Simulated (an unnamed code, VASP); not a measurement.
# Zn3CdTe4 in VASP and in the unnamed code

```
Zn Cd Te
1.0
     4.43188    0.00000    0.00000
    -2.21594    3.83812    0.00000
     0.00000    0.00000   14.64923
Zn Cd Te
3 1 4
Direct
  0.33333 0.66667 0.50017
  0.66667 0.33333 0.25721
  0.66667 0.33333 0.74247
  0.33333 0.66667 0.00345
  0.33333 0.66667 0.19781
  0.33333 0.66667 0.68336
  0.66667 0.33333 0.44045
  0.66667 0.33333 0.92507
```

Alike in both runs: functional PBE; k mesh 6 × 6 × 2; occupations gaussian, width 0.02 eV; no spin polarisation.

The unnamed code relaxed the structure, and its values are those at the end. VASP's run is a single point on that final structure, the one shown.

```csv
,VASP,unnamed code
version,VASP 6.6.1,unnamed code
potentials or method,"VASP PAW PBE potentials, release 64 (Zn, Cd, Te), cutoff 520 eV","scalar-relativistic, plane waves, PAW"
valence electrons in the cell,72,120
```

The unnamed code gave:

| Quantity | Value |
| --- | --- |
| gap on the k mesh at the Fermi level (eV) | 0.77 |
| least direct gap on the mesh (eV) | 0.77 |
| pressure (GPa) | 0.0 |

Q: Estimate VASP's values.

A: gap on the k mesh at the Fermi level (eV): 0.77; least direct gap on the mesh (eV): 0.77; pressure (GPa): 0.1.

VASP's potentials hold 72 valence electrons a cell and the unnamed code's 120, so a difference there can come from the potentials and not from the codes.

Spin-orbit coupling is off throughout.

Time and hardware:

- unnamed code: 65 s of wall time on 1 thread of an Intel Xeon 6975P-C (Granite Rapids), started by `dft run input.yaml --threads 1 --pin off --max-ram 2560MiB --backend cpu --events-out ev --progress --plain --runs-dir out`.

Each time is that of a single run on a host shared with other jobs, which can slow it. The unnamed code's time covers its whole relaxation, of 4 steps. The unnamed code was a development build. These times show the scale of the cost.
